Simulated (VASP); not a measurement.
# TePb (Fm-3m) in VASP: vibrations by perturbation theory with PBE

Aim: the vibrations by perturbation theory of TePb with PBE.

Program: VASP 6.6.1. These are calculated values, not measurements. Logs are shortened: lines on timing, memory, paths and dates and some standing lists are left out, and cuts for length are marked.

### Step 1. The cell of the first run

The structure is cubic, space group Fm-3m (No. 225). The conventional cell has a = 6.570 Å, b = 6.570 Å, c = 6.570 Å, α = 90.00°, β = 90.00°, γ = 90.00°. Te (site symmetry m-3m) has 6 Pb at 3.28 Å within 4.3 Å. Within 4.3 Å of Pb (site symmetry m-3m) lie 6 Te at 3.28 Å.

### Step 2. Vibrations by perturbation theory, PBE

Contents of INCAR:

```
SYSTEM = TePb
PREC = Accurate ; ENCUT = 500
EDIFF = 1E-8 ; ISMEAR = 0
SIGMA = 0.01 ; LREAL = .False.
LASPH = .True. ; NELM = 120
ALGO = Normal ; ISIF = 2
LWAVE = .False. ; LCHARG = .True.
GGA = PE ; IBRION = 8
NSW = 1 ; GGA_COMPAT = .False.
```

Contents of KPOINTS:

```
regular mesh
0
Gamma
  8 8 8
  0 0 0
```

Contents of POSCAR:

```
TePb
1.0
    0.0000000000      3.2847576168      3.2847576168
    3.2847576168      0.0000000000      3.2847576168
    3.2847576168      3.2847576168      0.0000000000
Te Pb
1 1
Direct
    0.5000000000      0.5000000000      0.5000000000
    0.0000000000      0.0000000000      0.0000000000
```

Potentials or basis: VASP PAW PBE potentials, release 64 (Te, Pb_d).

Launch:

```bash
> cat potpaw_PBE.64/Te/POTCAR potpaw_PBE.64/Pb_d/POTCAR > POTCAR
> mpirun -np 1 vasp_std > vasp.out
```

OUTCAR:

```text
SYSTEM = TePb
   PREC = Accurate
   ENCUT = 500
   EDIFF = 1E-8
   ISMEAR = 0
   LREAL = .False.
   LASPH = .True.
   NELM = 120
   ISIF = 2
   GGA = PE
   IBRION = 8
   NSW = 1

 ion  position               nearest neighbor table
   1  0.500  0.500  0.500-   2 3.28   2 3.28   2 3.28   2 3.28   2 3.28   2 3.28
   2  0.000  0.000  0.000-   1 3.28   1 3.28   1 3.28   1 3.28   1 3.28   1 3.28

  LATTYP: Found a face centered cubic cell.
 ALAT       =     6.5695152336

  Lattice vectors:

 A1 = (   0.0000000000,   3.2847576168,   3.2847576168)
 A2 = (   3.2847576168,   0.0000000000,   3.2847576168)
 A3 = (   3.2847576168,   3.2847576168,   0.0000000000)

Analysis of symmetry for initial positions (statically):
=====================================================================
 Subroutine PRICEL returns:
 Original cell was already a primitive cell.

 Routine SETGRP: Setting up the symmetry group for a
 face centered cubic supercell.

 Subroutine GETGRP returns: Found 48 space group operations
 (whereof 48 operations were pure point group operations)
 out of a pool of 48 trial point group operations.

The static configuration has the point symmetry O_h .

Analysis of symmetry for dynamics (positions and initial velocities):
=====================================================================
 Subroutine PRICEL returns:
 Original cell was already a primitive cell.

 Routine SETGRP: Setting up the symmetry group for a
 face centered cubic supercell.

 Subroutine GETGRP returns: Found 48 space group operations
 (whereof 48 operations were pure point group operations)
 out of a pool of 48 trial point group operations.

The dynamic configuration has the point symmetry O_h .

 Subroutine INISYM returns: Found 48 space group operations
 (whereof 48 operations are pure point group operations),
 and found     1 'primitive' translations

----------------------------------------------------------------------------------------

                                     Primitive cell

  volume of cell :      70.8827

  direct lattice vectors                    reciprocal lattice vectors
     0.000000000  3.284757617  3.284757617    -0.152218233  0.152218233  0.152218233
     3.284757617  0.000000000  3.284757617     0.152218233 -0.152218233  0.152218233
     3.284757617  3.284757617  0.000000000     0.152218233  0.152218233 -0.152218233

  length of vectors
     4.645348771  4.645348771  4.645348771     0.263649713  0.263649713  0.263649713

  position of ions in fractional coordinates (direct lattice)
     0.500000000  0.500000000  0.500000000
     0.000000000  0.000000000  0.000000000

  ion indices of the primitive-cell ions
   primitive index   ion index
                 1           1
                 2           2

----------------------------------------------------------------------------------------

 KPOINTS: regular mesh

Automatic generation of k-mesh.
 Grid dimensions read from file:
 generate k-points for:    8    8    8

 Generating k-lattice:

  Cartesian coordinates                     Fractional coordinates (reciprocal lattice)
    -0.019027279  0.019027279  0.019027279     0.125000000  0.000000000  0.000000000
     0.019027279 -0.019027279  0.019027279     0.000000000  0.125000000  0.000000000
     0.019027279  0.019027279 -0.019027279     0.000000000  0.000000000  0.125000000

  Length of vectors
[... 87 lines left out ...]
 Gauss-broadening in eV      SIGMA  =   0.01
  energy-cutoff  :      500.00
  volume of cell :       70.88
 maximum number of plane-waves:      1826
 NGX is ok and might be reduce to    36

--------------------------------------- Ionic step        1  -------------------------------------------

 number of electron      19.9999999 magnetization

 Free energy of the ion-electron system (eV)
  ---------------------------------------------------
  ext. energy  EPLUGINS =         0.00000000
  ---------------------------------------------------
  free energy    TOTEN  =        -7.52302531 eV

  energy without entropy =       -7.52302531  energy(sigma->0) =       -7.52302531

 E-fermi :   5.0647     XC(G=0):  -9.0789

 val. band max:        4.9937600878   @ k =   0.5000   0.0000   0.0000
 cond. band min:       5.8261827037   @ k =   0.5000   0.0000   0.0000
 fundamental gap:      0.8324226159
 Fermi energy:         5.0647468522

 k-point     1 :       0.0000    0.0000    0.0000
  band No.  band energies     occupation
      1     -11.6489      2.00000
      2     -11.6489      2.00000
      3     -11.6433      2.00000
      4     -11.6433      2.00000
      5     -11.6433      2.00000
      6      -6.6194      2.00000
      7      -0.7168      2.00000
      8       3.8389      2.00000
      9       3.8389      2.00000
     10       3.8389      2.00000
     11       9.0196      0.00000
     12       9.0196      0.00000
     13       9.0196      0.00000
     14      10.9087      0.00000
[... 377 lines left out ...]
      1     -11.6710      2.00000
      2     -11.6548      2.00000
      3     -11.6380      2.00000
      4     -11.6335      2.00000
      5     -11.6271      2.00000
      6      -5.1476      2.00000
      7      -3.1062      2.00000
      8       2.4998      2.00000
      9       2.6841      2.00000
     10       4.6219      2.00000
     11       6.4177      0.00000
     12       8.5236      0.00000
     13       8.9293      0.00000
     14      11.8845      0.00000

 [... further k-points ...]

------------------------ aborting loop because EDIFF is reached ----------------------------------------

  FORCE on cell =-STRESS in cart. coord.  units (eV):
  Direction    XX          YY          ZZ          XY          YZ          ZX
  --------------------------------------------------------------------------------------
  -------------------------------------------------------------------------------------
  Total       -0.0153542     -0.0153542     -0.0153542      0.0000000      0.0000000      0.0000000
  in kB       -0.3470538     -0.3470538     -0.3470538      0.0000000      0.0000000      0.0000000
  external PRESSURE =      -0.3470538 kB  Pullay stress =       0.0000000 kB

 VOLUME and BASIS-vectors are now :
 -----------------------------------------------------------------------------
  energy-cutoff  :      500.00
  volume of cell :       70.88
      direct lattice vectors                 reciprocal lattice vectors
     0.000000000  3.284757617  3.284757617    -0.152218233  0.152218233  0.152218233
     3.284757617  0.000000000  3.284757617     0.152218233 -0.152218233  0.152218233
     3.284757617  3.284757617  0.000000000     0.152218233  0.152218233 -0.152218233

 POSITION                                       TOTAL-FORCE (eV/Angst)
 -----------------------------------------------------------------------------------
      3.28476      3.28476      3.28476        -0.000000      0.000000     -0.000000
      0.00000      0.00000      0.00000         0.000000      0.000000      0.000000
 -----------------------------------------------------------------------------------
    total drift:                               -0.000000      0.000000      0.000000

  FREE ENERGIE OF THE ION-ELECTRON SYSTEM (eV)
  ---------------------------------------------------
  free  energy   TOTEN  =        -7.5230253111 eV

  energy  without entropy=       -7.5230253111  energy(sigma->0) =       -7.52302531

[... ionic steps 2 to 3 ...]

--------------------------------------- Ionic step        4  -------------------------------------------

------------------------ aborting loop because EDIFF is reached ----------------------------------------

[... ionic steps 5 to 6 ...]

--------------------------------------- Ionic step        7  -------------------------------------------

 Free energy of the ion-electron system (eV)
  ---------------------------------------------------
  ---------------------------------------------------
  free energy    TOTEN  =        -0.33607645 eV

  energy without entropy =       -0.33607645

------------------------ aborting loop because EDIFF is reached ----------------------------------------

 INTERNAL STRAIN TENSOR  FOR ION    2  DIRECTION 1   (eV/Angst):
 -----------------------------------------------------------------------------
     0.01014  0.00000  0.00000
     0.00000 -0.00085 -0.00000
     0.00000 -0.00000 -0.00085

 INTERNAL STRAIN TENSOR FOR ION    2 for displacements in x,y,z  (eV/Angst):
          X           Y           Z          XY          YZ          ZX
  --------------------------------------------------------------------------------
  x     0.00000     0.00000     0.00000     0.00000     0.00000     0.00000
  y     0.00000     0.00000     0.00000     0.00000     0.00000     0.00000
  z     0.00000     0.00000     0.00000     0.00000     0.00000     0.00000

 SECOND DERIVATIVES (NOT SYMMETRIZED)
 ------------------------------------
               1X          1Y          1Z          2X          2Y          2Z
  1X    -0.131994    0.000000    0.000000    0.131994    0.000000    0.000000
  1Y     0.000000   -0.131994    0.000000    0.000000    0.131994    0.000000
  1Z     0.000000    0.000000   -0.131994    0.000000    0.000000    0.131994
  2X     0.124104    0.000000    0.000000   -0.124104    0.000000    0.000000
  2Y     0.000000    0.124104    0.000000    0.000000   -0.124104    0.000000
  2Z     0.000000    0.000000    0.124104    0.000000    0.000000   -0.124104

 Eigenvectors and eigenvalues of the dynamical matrix
 ----------------------------------------------------

   1 f  =    0.631894 THz     3.970304 2PiTHz   21.077700 cm-1     2.613301 meV
             X         Y         Z           dx          dy          dz
      3.284758  3.284758  3.284758    -0.000000   -0.795768    0.000000
      0.000000  0.000000  0.000000     0.000000    0.605601    0.000000
[... 21 lines left out ...]
   6 f/i=    0.009385 THz     0.058965 2PiTHz    0.313035 cm-1     0.038811 meV
             X         Y         Z           dx          dy          dz
      3.284758  3.284758  3.284758     0.041330    0.602944    0.038781
      0.000000  0.000000  0.000000     0.054308    0.792276    0.050958

--------------------------------------------------------------------------------------------------------

 ELASTIC MODULI CONTR FROM IONIC RELAXATION (kBar)
 Direction    XX          YY          ZZ          XY          YZ          ZX
 --------------------------------------------------------------------------------
 XX           0.0000      0.0000      0.0000      0.0000      0.0000      0.0000
 YY           0.0000      0.0000      0.0000      0.0000      0.0000      0.0000
 ZZ           0.0000      0.0000      0.0000      0.0000      0.0000      0.0000
 XY           0.0000      0.0000      0.0000      0.0000      0.0000      0.0000
 YZ           0.0000      0.0000      0.0000      0.0000      0.0000      0.0000
 ZX           0.0000      0.0000      0.0000      0.0000      0.0000      0.0000
 --------------------------------------------------------------------------------
```

Wall time 7.3 min (1 thread of Intel Xeon 8481C, shared host); peak memory 0.33 GiB.

What came out:

- Highest phonon frequency at Γ, LO-TO splitting left out: 21 cm⁻¹

Phonon frequencies in cm⁻¹ (negative: imaginary):
```csv
q point,frequencies
"(0.000, 0.000, 0.000)",0 0 0 21 21 21
```

Caveat: spin-orbit coupling is left out, which moves the levels of the heavy elements.
